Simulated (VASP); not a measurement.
TaI, 6 atoms in the cell. It takes space group P6/mmm (No. 191, hexagonal). Conventional cell: a = 5.929 Å, b = 5.929 Å, c = 5.101 Å, α = 90.00°, β = 90.00°, γ = 120.00°. Within 3.9 Å of Ta (site symmetry mmm) lie 6 I at 2.96 to 3.07 Å and 4 Ta at 2.96 Å. I (site symmetry 6/mmm) has 6 Ta at 2.96 Å within 3.9 Å. I (site symmetry -6m2) has 6 Ta at 3.07 Å and 3 I at 3.42 Å within 4.0 Å. 

```yaml
Program: VASP 6.6.1
Task: single point
Functional: PBE
Potentials_or_basis: VASP PAW PBE potentials, release 64 (Ta_pv, I)
Cutoff: 500 eV
k_mesh: 6 × 6 × 8
Occupations: gaussian, width 0.1 eV
Spin: no spin polarisation
Dipole_correction: no
Further_INCAR_settings: ALGO = Normal; EDIFF = 1e-06; NBANDS = 36
```

Potentials or basis: VASP PAW PBE potentials, release 64 (Ta_pv, I).

Run with:

```sh
$ cat potpaw_PBE.64/Ta_pv/POTCAR potpaw_PBE.64/I/POTCAR > POTCAR
$ mpirun -np 1 vasp_std > vasp.out
```

Hardware: 1 thread of Intel Xeon 8481C, on a shared host.

Problem. Estimate the wall time of this run.

Solution. Wall time 3.2 min on 1 thread of Intel Xeon 8481C (shared host), peak memory 0.37 GiB. Counts: scf iterations 14, k points 35.
